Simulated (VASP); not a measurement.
# CuO: single point with PBE

Crystal: CuO.

```
Cu O
1.0
     2.04680   -2.05860    0.00000
     2.04680    2.05860    0.00000
     0.00000    0.00000    5.13735
Cu O
2 2
Cartesian
  1.0234 -1.0293 0.0000
  1.0234 1.0293 2.5687
  2.0468 0.0000 1.2843
  2.0468 0.0000 3.8530
```

```yaml
Program: VASP 6.6.1
Task: single point
Functional: PBE
Potentials_or_basis: VASP PAW PBE potentials, release 64 (Cu_sv_GW, O_h)
Cutoff: 1340 eV
k_mesh: 9 × 9 × 5
Occupations: fermi-dirac, width 0.05 eV
Spin: no spin polarisation
```

| Item | Value |
| --- | --- |
| Pressure | 4.9 GPa |
| Band gap on the k mesh | zero (bands 25 and 26 overlap by 0.94 eV) |

Stress tensor (GPa, compression positive):
```
4.87 0.00 0.00
0.00 4.82 0.00
0.00 0.00 4.91
```

Levels at points of the mesh, in eV from the Fermi level:
```csv
k point,band 21,band 22,band 23,band 24,band 25,band 26,band 27,band 28,band 29,band 30
"(0.00, 0.00, 0.00)",-2.45,-2.42,-2.33,-1.98,0.69,0.70,1.45,6.10,7.34,13.40
```

Wall time 5.3 min on 1 thread of Intel(R) Xeon(R) Platinum 8488C (Sapphire Rapids), on a shared host, peak memory 0.57 GiB.

Caveat: the cell stands under pressure; semilocal functionals often make such compounds metallic where correlation or magnetic order opens a gap, which also shifts bond lengths. With open d or f shells a metallic result of PBE can be an artefact of self-interaction; +U or a hybrid may open a gap.
